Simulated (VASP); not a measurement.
TiAl3:

```
Al Ti
1.0
    -5.76802   -1.92267   -4.31140
     1.92267   -5.76802    4.31140
    -1.92267    5.76802    4.31140
Al Ti
15 5
Direct
  0.19519 0.40120 0.79609
  0.80287 0.60205 0.20092
  0.40038 0.29868 0.10327
  0.20162 0.90039 0.29720
  0.99844 0.49712 0.49523
  0.59898 0.69760 0.89962
  0.80480 0.10047 0.70596
  0.50007 0.24994 0.74765
  0.30078 0.85145 0.95239
  0.90235 0.04739 0.35334
  0.10443 0.45216 0.14988
  0.49999 0.75603 0.25132
  0.30210 0.35853 0.45066
  0.09776 0.95183 0.65114
  0.90314 0.55381 0.85026
  0.99934 0.99994 0.00233
  0.39900 0.79873 0.59873
  0.60056 0.20078 0.39612
  0.69714 0.64765 0.54971
  0.69833 0.15367 0.05217
```

* Program: VASP 6.6.1
* Task: relaxation of cell and atoms
* Functional: PBE
* Potentials or basis: VASP PAW PBE potentials, release 64 (Al, Ti_sv)
* Cutoff: 600 eV
* k mesh: 2 × 2 × 2, shifted
* Occupations: gaussian, width 0.1 eV
* Spin: no spin polarisation

At the start: pressure 2.9 GPa; volume 15.94 Å³/atom.

Problem. Where does the relaxation end?

Solution. Over 12 steps the energy falls by 50.2 meV/atom and the volume is 16.27 Å³/atom (+2.1 %); space group Cm (No. 8, to 0.1 Å) before and after.

Step by step:
```csv
step,energy change (eV),largest force (eV/Å),pressure (GPa),volume (Å³)
1,0.0000,1.1969,2.86,318.76
2,-0.6626,0.5464,-1.58,331.79
3,-0.7065,0.4487,-2.95,336.30
4,-0.9324,0.2862,0.00,325.23
5,-0.9354,0.2924,0.42,323.93
6,-0.9671,0.2391,0.17,324.71
7,-0.9850,0.1844,-0.14,325.77
8,-0.9958,0.1293,0.09,325.09
9,-0.9984,0.0894,0.29,324.57
10,-1.0029,0.0540,-0.23,326.31
11,-1.0029,0.0519,-0.19,326.21
12,-1.0049,0.0352,0.04,325.50
```

Final structure:
```
Al Ti
1.0
    -6.01395   -2.08014   -4.03718
     1.93627   -6.03307    4.03696
    -1.93673    6.03389    4.03713
Al Ti
15 5
Direct
  0.20870 0.40637 0.80315
  0.78421 0.59491 0.18994
  0.39345 0.29310 0.10147
  0.19364 0.89499 0.29972
  0.00430 0.50621 0.49873
  0.60365 0.70658 0.89742
  0.80225 0.09966 0.70371
  0.49863 0.25049 0.75051
  0.30636 0.85244 0.94785
  0.90367 0.06218 0.35869
  0.09881 0.45050 0.15260
  0.49865 0.74896 0.24872
  0.30662 0.35949 0.45465
  0.09908 0.94732 0.64918
  0.90385 0.54599 0.84233
  0.00446 0.99624 0.00940
  0.41078 0.81348 0.59793
  0.58485 0.18611 0.39961
  0.70092 0.64676 0.54354
  0.70038 0.15766 0.05486
```

Caveat: the k points lie up to 0.52 Å⁻¹ apart in the final cell, too coarse for converged energies and pressures of a metal.

Cost: the PBE cell relaxation behind this (20 atoms in its input) took 55 min of wall time on one MPI rank of Intel Xeon 6975P-C (Granite Rapids). Launch command: `mpirun -np 1 vasp_std > vasp.out`. The host was shared, so the time is rough.
